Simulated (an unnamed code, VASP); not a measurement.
**Two plane-wave programs on ZnClF**

Contents of POSCAR:

```
ZnClF
1.0
    3.3527207072      0.0000000000      0.0000000000
   -1.6763603536      2.9035413042      0.0000000000
    0.0000000000      0.0000000000     28.3494234352
Zn F Cl
1 1 1
Direct
    0.0000000000      0.0000000000      0.3235355701
    0.3333333333      0.6666666667      0.3551859810
    0.6666666667      0.3333333333      0.2736787706
```

Contents of INCAR.step1:

```
PREC = Accurate
ENCUT = 520
ISMEAR = 0
SIGMA = 0.01
LREAL = False
LASPH = True
NELM = 100
LDIPOL = True
IDIPOL = 3
DIPOL = 0.5 0.5 0.317
NBANDS = 20
GGA = PE
ALGO = Normal
EDIFF = 1E-4
LWAVE = True
LCHARG = False
```

The input INCAR.step2:

```
PREC = Accurate
ENCUT = 520
EDIFF = 1E-6
ISMEAR = 0
SIGMA = 0.01
LREAL = False
LASPH = True
NELM = 100
ALGO = Normal
ISIF = 2
LWAVE = False
LCHARG = True
LDIPOL = True
IDIPOL = 3
DIPOL = 0.5 0.5 0.317
METAGGA = R2SCAN
LMIXTAU = True
LELF = True
LVHAR = True
LVACPOTAV = True
NBANDS = 20
ISTART = 1
```

File KPOINTS:

```
Automatic mesh
0
Gamma
  12 12 1
```

Input for the unnamed code:

```yaml
crystal:
  lattice:
    - [3.3527207072, 0.0, 0.0]
    - [-1.6763603536, 2.9035413042, 0.0]
    - [0.0, 0.0, 28.3494234352]
  atoms:
    - { symbol: Zn, position: [0.0, 0.0, 0.3235355701] }
    - { symbol: F, position: [0.3333333333, 0.6666666667, 0.355185981] }
    - { symbol: Cl, position: [0.6666666667, 0.3333333333, 0.2736787706] }
  periodic: [true, true, false]
kpoints:
  mp_grid: { grid: [12, 12, 1] }
  band_path:
    path: [[0.0, 0.0, 0.0], [0.5, 0.0, 0.0], [0.3333333333, 0.3333333333, 0.0]]
    npoints: 1
hamiltonian:
  xc: r2scan
scf:
  occupations: { method: fixed }
  n_extra_bands: 4
output:
  forces: true
  stress: true
  eigenvalues: true
  write_density: true
  write_potential: true
  elf: true
  volumetric_format: npy
```

Alike in both runs: task single point; functional r2SCAN; k mesh 12 × 12 × 1; no spin polarisation.

|  | VASP | unnamed code |
| --- | --- | --- |
| version | VASP 6.6.1 | unnamed code |
| potentials or method | VASP PAW PBE potentials, release 64 (Zn, F, Cl) | plane waves, PAW |
| plane-wave cutoff (eV) | 520 | 500 |
| occupations | gaussian, width 0.01 eV | fixed |
| valence electrons in the cell | 26 | 26 |

VASP gave:

* gap on the k mesh at the Fermi level (eV): 4.12
* rms of the force components (eV/Å): 0.015

**Question.** Which values does the unnamed code return?

**Answer.** gap on the k mesh at the Fermi level (eV): 4.13; rms of the force components (eV/Å): 0.002.

VASP's potentials were made for PBE, not for r2SCAN. Atom by atom the forces differ by 0.013 eV/Å (rms over components). The unnamed code's warnings: xc potential rough in thin density.

How long it took:

|  | unnamed code | VASP |
| --- | --- | --- |
| wall time | 5.6 s | not given |
| run on | 4 threads | 1 core |
| processor | Intel Xeon 6975P-C (Granite Rapids) | Intel Xeon Platinum 8259CL (Skylake/Cascade Lake) |
| launch command | `dft run input.yaml --threads 4 --pin off --max-ram 5529MiB --backend cpu --events-out ev --progress --plain --runs-dir out` | `mpirun -np 1 vasp_std > vasp.out` |

Each run was timed once on a shared host, so it is rough. A time includes anything else that the run computed. The unnamed code was a development build.
